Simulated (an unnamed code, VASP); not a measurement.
# Ga3AsP2 in VASP and in the unnamed code

Contents of POSCAR:

```
Ga3AsP2
1.0
   -1.9520172774      5.8562302377      2.7607697344
    1.9520172774     -5.8562302377      2.7607697344
    1.9520172774      5.8562302377     -2.7607697344
P Ga As
2 3 1
Direct
    0.3329121561      0.0003232281      0.3325889280
    0.6677343002      0.0003232281      0.6674110720
    0.5733769434      0.7443968036      0.8289801398
    0.9154166638      0.7443968036      0.1710198602
    0.2613419861      0.7613419861      0.5000000000
   -0.0007820496     -0.0007820496      0.0000000000
```

INCAR.step1

```
SYSTEM = Ga3AsP2
PREC     = Accurate       ! precision mode
ENCUT    = 520            ! plane-wave cutoff, eV
EDIFF    = 1E-5           ! SCF threshold, eV
ISMEAR   = 0              ! smearing method
SIGMA    = 0.01           ! smearing width, eV
LREAL    = .FALSE.        ! projectors in reciprocal space
LASPH    = .TRUE.         ! aspherical terms in the spheres
NELM     = 80             ! most SCF steps
ALGO     = Normal         ! electronic algorithm
ISIF     = 2              ! what is computed and relaxed
LWAVE    = .TRUE.         ! write WAVECAR
GGA      = PE             ! functional
NBANDS   = 36             ! bands
KPAR     = 4
```

INCAR.step2

```
SYSTEM = Ga3AsP2
PREC     = Accurate       ! precision mode
ENCUT    = 520            ! plane-wave cutoff, eV
EDIFF    = 1E-7           ! SCF threshold, eV
ISMEAR   = 0              ! smearing method
SIGMA    = 0.01           ! smearing width, eV
LREAL    = .FALSE.        ! projectors in reciprocal space
LASPH    = .TRUE.         ! aspherical terms in the spheres
NELM     = 80             ! most SCF steps
ALGO     = Normal         ! electronic algorithm
ISIF     = 2              ! what is computed and relaxed
LWAVE    = .FALSE.        ! write WAVECAR
LCHARG   = .TRUE.         ! write CHGCAR
GGA      = PE             ! functional
LHFCALC  = .TRUE.         ! exact exchange
AEXX     = 0.25           ! exact-exchange fraction
PRECFOCK = Fast         
LVHAR    = .TRUE.       
ISTART   = 1            
NBANDS   = 36             ! bands
KPAR     = 4
```

Contents of KPOINTS:

```
regular mesh
0
G
  4 4 4
  0 0 0
```

Input for the unnamed code:

```yaml
crystal:
  lattice:
    - [-1.9520172774, 5.8562302377, 2.7607697344]
    - [1.9520172774, -5.8562302377, 2.7607697344]
    - [1.9520172774, 5.8562302377, -2.7607697344]
  atoms:
    - { symbol: P, position: [0.3329121561, 0.0003232281, 0.332588928] }
    - { symbol: Ga, position: [0.5733769434, 0.7443968036, 0.8289801398] }
    - { symbol: P, position: [0.6677343002, 0.0003232281, 0.667411072] }
    - { symbol: Ga, position: [0.9154166638, 0.7443968036, 0.1710198602] }
    - { symbol: As, position: [-0.0007820496, -0.0007820496, 0.0] }
    - { symbol: Ga, position: [0.2613419861, 0.7613419861, 0.5] }
kpoints:
  mp_grid: { grid: [4, 4, 4] }
  band_path:
    path:
      - [0.0, 0.0, 0.0]
      - [0.5, -0.5, 0.5]
      - [0.2777760853, -0.2777760853, 0.7222239147]
      - [-0.2777760853, 0.2777760853, 0.2777760853]
      - [0.3055602375, 0.3055602375, -0.3055602375]
      - [0.6944397625, -0.3055602375, 0.3055602375]
      - [0.0, 0.5, 0.0]
      - [0.25, 0.25, 0.25]
      - [0.5, 0.0, 0.0]
    npoints: 1
hamiltonian:
  xc: pbe0
scf:
  occupations: { method: fixed }
  n_extra_bands: 5
output:
  forces: true
  stress: true
  eigenvalues: true
```

Alike in both runs: task single point; functional PBE0; k mesh 4 × 4 × 4; no spin polarisation.

|  | VASP | unnamed code |
| --- | --- | --- |
| version | VASP 6.6.1 | unnamed code |
| potentials or method | VASP PAW PBE potentials, release 64 (P, Ga_d, As) | plane waves, PAW |
| plane-wave cutoff (eV) | 520 | 420 |
| occupations | gaussian, width 0.01 eV | fixed |
| valence electrons in the cell | 54 | 64 |

```tsv
	VASP	unnamed code	unnamed code less VASP
gap on the k mesh at the Fermi level (eV)	2.85	2.82	-0.029
pressure (GPa)	0.3	0.5	+0.20
```

VASP's potentials hold 54 valence electrons a cell and the unnamed code's 64, so a difference there can come from the potentials and not from the codes. The unnamed code's warnings: stress exchange threshold loose, stress scf threshold loose.

The k mesh is coarse, so the values compare programs but aren't converged.

Cost of the runs:

- unnamed code: 107 s of wall time on 4 threads of an Intel Xeon Platinum 8488C (Sapphire Rapids), started by `dft run input.yaml --threads 4 --pin off --max-ram 6451MiB --backend cpu --events-out ev --progress --plain --runs-dir out`.

Each time is that of a single run on a shared host, so it is rough. A run may also have computed things that aren't shown. The unnamed code was a development build.
